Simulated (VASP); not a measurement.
# FrI (Fm-3m) in VASP: notebook, part 2 of 3

VASP 6.6.1. Earlier steps stand in the parts before.

## (3) Single point, PBE (66.08 Å³/atom)

This run uses another cell than the first one, of 66.08 Å³/atom.

Contents of INCAR:

```
PREC = Accurate
ENCUT = 500
EDIFF = 1E-6
ISMEAR = 0
SIGMA = 0.05
LREAL = False
LASPH = True
NELM = 120
ALGO = Normal
ISIF = 2
LWAVE = False
LCHARG = False
GGA = PE
NBANDS = 15
GGA_COMPAT = False
```

Contents of KPOINTS:

```
Automatic mesh
0
Gamma
  4 4 4
```

Contents of POSCAR:

```
FrI
1.0
    0.0000000000      4.0428867811      4.0428867811
    4.0428867811      0.0000000000      4.0428867811
    4.0428867811      4.0428867811      0.0000000000
Fr I
1 1
Direct
    0.5000000000      0.5000000000      0.5000000000
    0.0000000000      0.0000000000      0.0000000000
```

Potentials or basis: VASP PAW PBE potentials, release 64 (Fr_sv, I).

Run with:

```bash
> cat potpaw_PBE.64/Fr_sv/POTCAR potpaw_PBE.64/I/POTCAR > POTCAR
> mpirun -np 1 vasp_std > vasp.out
```

OUTCAR:

```text
PREC = Accurate
   ENCUT = 500
   EDIFF = 1E-6
   ISMEAR = 0
   LREAL = False
   LASPH = True
   NELM = 120
   ISIF = 2
   GGA = PE

 ion  position               nearest neighbor table
   1  0.500  0.500  0.500-
   2  0.000  0.000  0.000-

  LATTYP: Found a face centered cubic cell.
 ALAT       =     8.0857735622

  Lattice vectors:

 A1 = (   0.0000000000,   4.0428867811,   4.0428867811)
 A2 = (   4.0428867811,   0.0000000000,   4.0428867811)
 A3 = (   4.0428867811,   4.0428867811,   0.0000000000)

Analysis of symmetry for initial positions (statically):
=====================================================================
 Subroutine PRICEL returns:
 Original cell was already a primitive cell.

 Routine SETGRP: Setting up the symmetry group for a
 face centered cubic supercell.

 Subroutine GETGRP returns: Found 48 space group operations
 (whereof 48 operations were pure point group operations)
 out of a pool of 48 trial point group operations.

The static configuration has the point symmetry O_h .

Analysis of symmetry for dynamics (positions and initial velocities):
=====================================================================
 Subroutine PRICEL returns:
 Original cell was already a primitive cell.

 Routine SETGRP: Setting up the symmetry group for a
 face centered cubic supercell.

 Subroutine GETGRP returns: Found 48 space group operations
 (whereof 48 operations were pure point group operations)
 out of a pool of 48 trial point group operations.

The dynamic configuration has the point symmetry O_h .

 Subroutine INISYM returns: Found 48 space group operations
 (whereof 48 operations are pure point group operations),
 and found     1 'primitive' translations

----------------------------------------------------------------------------------------

                                     Primitive cell

  volume of cell :     132.1614

  direct lattice vectors                    reciprocal lattice vectors
     0.000000000  4.042886781  4.042886781    -0.123674005  0.123674005  0.123674005
     4.042886781  0.000000000  4.042886781     0.123674005 -0.123674005  0.123674005
     4.042886781  4.042886781  0.000000000     0.123674005  0.123674005 -0.123674005

  length of vectors
     5.717505317  5.717505317  5.717505317     0.214209660  0.214209660  0.214209660

  position of ions in fractional coordinates (direct lattice)
     0.500000000  0.500000000  0.500000000
     0.000000000  0.000000000  0.000000000

  ion indices of the primitive-cell ions
   primitive index   ion index
                 1           1
                 2           2

----------------------------------------------------------------------------------------

 KPOINTS: Automatic mesh

Automatic generation of k-mesh.
 Grid dimensions read from file:
 generate k-points for:    4    4    4

 Generating k-lattice:

  Cartesian coordinates                     Fractional coordinates (reciprocal lattice)
    -0.030918501  0.030918501  0.030918501     0.250000000  0.000000000  0.000000000
     0.030918501 -0.030918501  0.030918501     0.000000000  0.250000000  0.000000000
     0.030918501  0.030918501 -0.030918501     0.000000000  0.000000000  0.250000000

  Length of vectors
     0.053552415  0.053552415  0.053552415

  Shift w.r.t. Gamma in fractional coordinates (k-lattice)
     0.000000000  0.000000000  0.000000000

 Subroutine IBZKPT returns following result:
 ===========================================

 Found      8 irreducible k-points:

 Following reciprocal coordinates:
            Coordinates               Weight
  0.000000  0.000000  0.000000      1.000000
  0.250000  0.000000  0.000000      8.000000
  0.500000  0.000000  0.000000      4.000000
  0.250000  0.250000  0.000000      6.000000
  0.500000  0.250000  0.000000     24.000000
 -0.250000  0.250000  0.000000     12.000000
  0.500000  0.500000  0.000000      3.000000
 -0.250000  0.500000  0.250000      6.000000
   k-points           NKPTS =      8   k-points in BZ     NKDIM =      8   number of bands    NBANDS=     15
   number of dos      NEDOS =    301   number of ions     NIONS =      2
   total plane-waves  NPLWV =  74088
   dimension x,y,z NGX =    42 NGY =   42 NGZ =   42
   dimension x,y,z NGXF=    84 NGYF=   84 NGZF=   84
   ions per type =               1   1
   NGX,Y,Z   is equivalent  to a cutoff of  12.21, 12.21, 12.21 a.u.
   NGXF,Y,Z  is equivalent  to a cutoff of  24.42, 24.42, 24.42 a.u.
 SYSTEM =  unknown system
   PREC   = accura    normal or accurate (medium, high low for compatibility)
   ISTART =      0    job   : 0-new  1-cont  2-samecut
   ICHARG =      2    charge: 1-file 2-atom 10-const
   ISPIN  =      1    spin polarized calculation?
   LNONCOLLINEAR =      F non collinear calculations
   LSORBIT =      F    spin-orbit coupling
   LASPH  =      T    aspherical Exc in radial PAW
   ENCUT  =  500.0 eV  36.75 Ry    6.06 a.u.  10.42 10.42 10.42*2*pi/ulx,y,z
   NELM   =    120;   NELMIN=  2; NELMDL= -5     # of ELM steps
   EDIFF  = 0.1E-05   stopping-criterion for ELM
   LREAL  =      F    real-space projection
   EDIFFG = 0.1E-04   stopping-criterion for IOM
   NSW    =      0    number of steps for IOM
   IBRION =     -1    ionic relax: 0-MD 1-quasi-New 2-CG
   NFREE  =      0    steps in history (QN), initial steepest desc. (CG)
   ISIF   =      2    stress and relaxation
   ISYM   =      2    0-nonsym 1-usesym 2-fastsym
   POTIM  = 0.5000    time-step for ionic-motion
   TEBEG  =    0.0;   TEEND  =   0.0 temperature during run
   PSTRESS=    0.0 pullay stress
   NELECT =      16.0000    total number of electrons
   NUPDOWN=      -1.0000    fix difference up-down
   EMIN   =  10.00;   EMAX   =-10.00  energy-range for DOS
   EFERMI =   0.00;   METHOD = LEGACY
   ISMEAR =     0;   SIGMA  =   0.05  broadening in eV -4-tet -1-fermi 0-gaus
   EFERMI_NEDOS =   21; number of points for ismear=-14 and -15
   IALGO  =     38    algorithm
   IMIX   =      4    mixing-type and parameters
     AMIX     =   0.40;   BMIX     =  1.00
     AMIX_MAG =   1.60;   BMIX_MAG =  1.00
  volume/ion in A,a.u.               =      66.08       445.93
  Fermi-wavevector in a.u.,A,eV,Ry     =   0.809866  1.530425  8.923832  0.655883
  Thomas-Fermi vector in A             =   1.918936
   LORBIT       =      0    0 simple, 1 ext, 2 COOP (PROOUT), +10 PAW based schemes
   GGA     = PE    functional components
   LHFCALC =     F    Hartree Fock is set to
   AEXX    =    0.0000 exact exchange contribution
   IVDW    =     0    specifies the selected vdW correction
   LEPSILON=     F    determine dielectric tensor
   LRPA    =     F    only Hartree local field effects (RPA)
 non-spin polarized calculation
 Gauss-broadening in eV      SIGMA  =   0.05
  energy-cutoff  :      500.00
  volume of cell :      132.16
 maximum number of plane-waves:      3383
 NGX is ok and might be reduce to    42
   NGX = 21   NGY = 21   NGZ = 21

 number of electron      16.0000000 magnetization

 Free energy of the ion-electron system (eV)
  ---------------------------------------------------
  ext. energy  EPLUGINS =         0.00000000
  ---------------------------------------------------
  free energy    TOTEN  =        -5.25871787 eV

  energy without entropy =       -5.25871787  energy(sigma->0) =       -5.25871787

 E-fermi :  -0.6085     XC(G=0):  -6.5194

 val. band max:       -0.8838789859   @ k =   0.0000   0.0000   0.0000
 cond. band min:       2.5836013912   @ k =   0.0000   0.0000   0.0000
 fundamental gap:      3.4674803771
 Fermi energy:        -0.6085017848

 k-point     1 :       0.0000    0.0000    0.0000
  band No.  band energies     occupation
      1     -22.9021      2.00000
      2     -11.0134      2.00000
      3      -6.6627      2.00000
      4      -6.6627      2.00000
      5      -6.6627      2.00000
      6      -0.8839      2.00000
      7      -0.8839      2.00000
      8      -0.8839      2.00000
      9       2.5836      0.00000
     10       4.8647      0.00000
     11       4.8647      0.00000
     12       4.8647      0.00000
     13       5.4705      0.00000
     14       5.4705      0.00000
[... 113 lines left out ...]
      2     -10.9986      2.00000
      3      -6.7892      2.00000
      4      -6.7892      2.00000
      5      -6.6579      2.00000
      6      -1.2582      2.00000
      7      -1.0078      2.00000
      8      -1.0078      2.00000
      9       4.8164      0.00000
     10       4.8164      0.00000
     11       5.2612      0.00000
     12       5.8593      0.00000
     13       7.7332      0.00000
     14       7.7361      0.00000
     15       8.0182      0.00000

------------------------ aborting loop because EDIFF is reached ----------------------------------------

  FORCE on cell =-STRESS in cart. coord.  units (eV):
  Direction    XX          YY          ZZ          XY          YZ          ZX
  --------------------------------------------------------------------------------------
  -------------------------------------------------------------------------------------
  Total       -0.1931065     -0.1931065     -0.1931065     -0.0000000     -0.0000000     -0.0000000
  in kB       -2.3410076     -2.3410076     -2.3410076     -0.0000000     -0.0000000     -0.0000000
  external PRESSURE =      -2.3410076 kB  Pullay stress =       0.0000000 kB

 VOLUME and BASIS-vectors are now :
 -----------------------------------------------------------------------------
  energy-cutoff  :      500.00
  volume of cell :      132.16
      direct lattice vectors                 reciprocal lattice vectors
     0.000000000  4.042886781  4.042886781    -0.123674005  0.123674005  0.123674005
     4.042886781  0.000000000  4.042886781     0.123674005 -0.123674005  0.123674005
     4.042886781  4.042886781  0.000000000     0.123674005  0.123674005 -0.123674005

 POSITION                                       TOTAL-FORCE (eV/Angst)
 -----------------------------------------------------------------------------------
      4.04289      4.04289      4.04289         0.000000     -0.000000      0.000000
      0.00000      0.00000      0.00000        -0.000000      0.000000     -0.000000
 -----------------------------------------------------------------------------------
    total drift:                               -0.000000     -0.000000     -0.000000

  FREE ENERGIE OF THE ION-ELECTRON SYSTEM (eV)
  ---------------------------------------------------
  free  energy   TOTEN  =        -5.2587178654 eV

  energy  without entropy=       -5.2587178654  energy(sigma->0) =       -5.25871787
```

stdout:

```text
POSCAR found type information on POSCAR FrI
 POSCAR found :  2 types and       2 ions
 scaLAPACK will be used
 LDA part: xc-table for (Slater+PW92), standard interpolation
 POSCAR, INCAR and KPOINTS ok, starting setup
 FFT: planning ... GRIDC
 FFT: planning ... GRID_SOFT
 FFT: planning ... GRID
 WAVECAR not read
 entering main loop
```

It took 31 s on 1 thread of Intel Xeon 8259CL, shared host; peak memory 0.26 GiB.

Results:

```yaml
Free_energy: -5.2587 eV
Pressure: -0.2 GPa
Band_gap_on_the_k_mesh: 3.47 eV
```

Levels at points of the mesh, in eV from the valence-band top:
```
           k point  band 5  band 6  band 7  band 8  band 9  band 10  band 11  band 12
(0.00, 0.00, 0.00)   -5.78    0.00    0.00    0.00    3.47     5.75     5.75     5.75
(0.50, 0.00, 0.00)   -5.78   -0.69   -0.28   -0.28    5.87     6.09     7.44     7.44
(0.50, 0.50, 0.00)   -5.85   -0.16   -0.05   -0.05    4.59     5.36     7.15     7.22
```

Caveat: spin-orbit coupling is left out, which moves the levels of the heavy elements.

## (4) Single point, PBE (69.56 Å³/atom)

This run uses another cell than the first one, of 69.56 Å³/atom.

Contents of INCAR:

```
SYSTEM = FrI
PREC     = Accurate       ! precision mode
ENCUT    = 500            ! plane-wave cutoff, eV
EDIFF    = 1E-6           ! SCF threshold, eV
ISMEAR   = 0              ! smearing method
SIGMA    = 0.05           ! smearing width, eV
LREAL    = .False.        ! projectors in reciprocal space
LASPH    = .True.         ! aspherical terms in the spheres
NELM     = 120            ! most SCF steps
ALGO     = Normal         ! electronic algorithm
ISIF     = 2              ! what is computed and relaxed
LWAVE    = .False.        ! write WAVECAR
LCHARG   = .False.        ! write CHGCAR
GGA      = PE             ! functional
NBANDS   = 15             ! bands
GGA_COMPAT= .False.
```

Contents of KPOINTS:

```
Automatic mesh
0
Gamma
  4 4 4
  0 0 0
```

Contents of POSCAR:

```
FrI
1.0
    0.0000000000      4.1126054265      4.1126054265
    4.1126054265      0.0000000000      4.1126054265
    4.1126054265      4.1126054265      0.0000000000
Fr I
1 1
Direct
    0.5000000000      0.5000000000      0.5000000000
    0.0000000000      0.0000000000      0.0000000000
```

Run with:

```bash
> cat potpaw_PBE.64/Fr_sv/POTCAR potpaw_PBE.64/I/POTCAR > POTCAR
> mpirun -np 1 vasp_std > vasp.out
```

It took 28 s on 1 thread of Intel Xeon 8259CL, shared host; peak memory 0.26 GiB.

It converged, with:

| Item | Value |
| --- | --- |
| Free energy | -5.2418 eV |
| Pressure | -0.5 GPa |
| Band gap on the k mesh | 3.38 eV |

Levels at points of the mesh, in eV from the valence-band top:
```csv
k point,band 4,band 5,band 6,band 7,band 8,band 9,band 10,band 11,band 12,band 13
"(0.00, 0.00, 0.00)",-5.88,-5.88,0.00,0.00,0.00,3.38,5.73,5.73,5.73,6.31
"(0.50, 0.00, 0.00)",-5.89,-5.89,-0.63,-0.24,-0.24,5.76,5.94,7.31,7.31,7.88
"(0.50, 0.50, 0.00)",-5.94,-5.94,-0.17,-0.06,-0.06,4.62,5.22,7.05,7.06,7.35
```

Caveat: spin-orbit coupling is left out, which moves the levels of the heavy elements.

## (5) Single point, PBE (73.22 Å³/atom)

This run uses another cell than the first one, of 73.22 Å³/atom.

Contents of INCAR:

```
  ALGO = Normal
  EDIFF = 1E-6
  ENCUT = 500
  GGA = PE
  GGA_COMPAT = F
  ISIF = 2
  ISMEAR = 0
  LASPH = T
  LCHARG = T
  LELF = T
  LREAL = F
  LVHAR = T
  LWAVE = F
  NBANDS = 15
  NELM = 120
  PREC = Accurate
  SIGMA = 0.05
```

Contents of KPOINTS:

```
k-points
0
Gamma
  4 4 4
```

Contents of POSCAR:

```
FrI
1.0
    0.0000000000      4.1835263537      4.1835263537
    4.1835263537      0.0000000000      4.1835263537
    4.1835263537      4.1835263537      0.0000000000
Fr I
1 1
Direct
    0.5000000000      0.5000000000      0.5000000000
    0.0000000000      0.0000000000      0.0000000000
```

Run with:

```bash
> cat potpaw_PBE.64/Fr_sv/POTCAR potpaw_PBE.64/I/POTCAR > POTCAR
> mpirun -np 1 vasp_std > vasp.out
```

Run time: 38 s. Hardware: 1 thread of Intel Xeon 8259CL, shared host; peak memory 0.33 GiB.

It converged, with:

```
Free energy            : -5.2121 eV
Pressure               : -0.8 GPa
Band gap on the k mesh : 3.30 eV
```

Levels at points of the mesh, in eV from the valence-band top:
| k point | band 6 | band 7 | band 8 | band 9 | band 10 | band 11 |
| --- | --- | --- | --- | --- | --- | --- |
| (0.00, 0.00, 0.00) | 0.00 | 0.00 | 0.00 | 3.30 | 5.71 | 5.71 |
| (0.50, 0.00, 0.00) | -0.57 | -0.21 | -0.21 | 5.65 | 5.78 | 7.17 |
| (0.50, 0.50, 0.00) | -0.18 | -0.06 | -0.06 | 4.64 | 5.08 | 6.89 |

Caveat: spin-orbit coupling is left out, which moves the levels of the heavy elements.

(Continued in part 3 of 3.)
